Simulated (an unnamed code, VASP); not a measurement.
**Re: VASP beside the unnamed code**

```
Re
1.0
     0.24781    2.10635    2.10635
     2.10635    0.24781    2.10635
     2.10635    2.10635    0.24781
Re
1
Direct
  0.00000 0.00000 0.00000
```

Alike in both runs: task single point; functional r2SCAN; k mesh 22 × 22 × 22; occupations gaussian, width 0.15 eV; no spin polarisation.

|  | VASP | unnamed code |
| --- | --- | --- |
| version | VASP 6.6.1 | unnamed code |
| potentials or method | VASP PAW PBE potentials, release 64 (Re) | scalar-relativistic, plane waves, PAW |
| plane-wave cutoff (eV) | 520 | 500 |
| valence electrons in the cell | 7 | 15 |

The unnamed code gave:

* gap on the k mesh at the Fermi level (eV): none
* pressure (GPa): -1.6
* traceless stress, the component that is largest in VASP (GPa): -22.12

Q: What did VASP give for the same quantities?

A: gap on the k mesh at the Fermi level (eV): none; pressure (GPa): -1.9; traceless stress, the component that is largest in VASP (GPa): -21.91.

VASP's potentials were made for PBE, not for r2SCAN. A gap of «none» marks a metal or a gap that the smearing closes. VASP's potentials hold 7 valence electrons a cell and the unnamed code's 15, so a difference there can come from the potentials and not from the codes.

Neither program's run includes spin-orbit coupling.

How long it took:

- unnamed code: 18 s of wall time on 1 thread of a virtual AMD Turin (Zen 5), started by `dft run input.yaml --threads 1 --pin off --max-ram 2560MiB --backend cpu --events-out ev --progress --plain --runs-dir out`.

Each time is that of a single run on a host shared with other jobs, which can slow it. A time includes anything else that the run computed. The unnamed code was a development build. These times show the scale of the cost.
